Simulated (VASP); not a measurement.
MoSeS (n.b), 3 atoms in the cell. The cell holds a slab with vacuum, 3 atoms: a = 3.174 Å, b = 3.174 Å, c = 24.940 Å, α = 90.00°, β = 90.00°, γ = 120.00°. 

```yaml
Program: VASP 6.6.1
Task: single point
Functional: PBEsol
Potentials_or_basis: VASP PAW PBE potentials, release 64 (S, Mo_sv, Se)
Cutoff: 400 eV
k_mesh: 12 × 12 × 1
Occupations: gaussian, width 0.04 eV
Spin: no spin polarisation
Dipole_correction: yes
Further_INCAR_settings: ALGO = Normal; EDIFF = 1e-06; NBANDS = 20; NELMDL = -8
```

Potentials or basis: VASP PAW PBE potentials, release 64 (S, Mo_sv, Se).

The run is started by

```console
$ cat potpaw_PBE.64/S/POTCAR potpaw_PBE.64/Mo_sv/POTCAR potpaw_PBE.64/Se/POTCAR > POTCAR
$ mpirun -np 1 vasp_std > vasp.out
```

Hardware: 1 thread of Intel Xeon 6975P-C (shared host).

Problem. How long does it take, and how much memory?

Solution. It took 110 s on 1 thread of Intel Xeon 6975P-C, on a shared host, peak memory 0.3 GiB. Counts: scf iterations 25, k points 19.
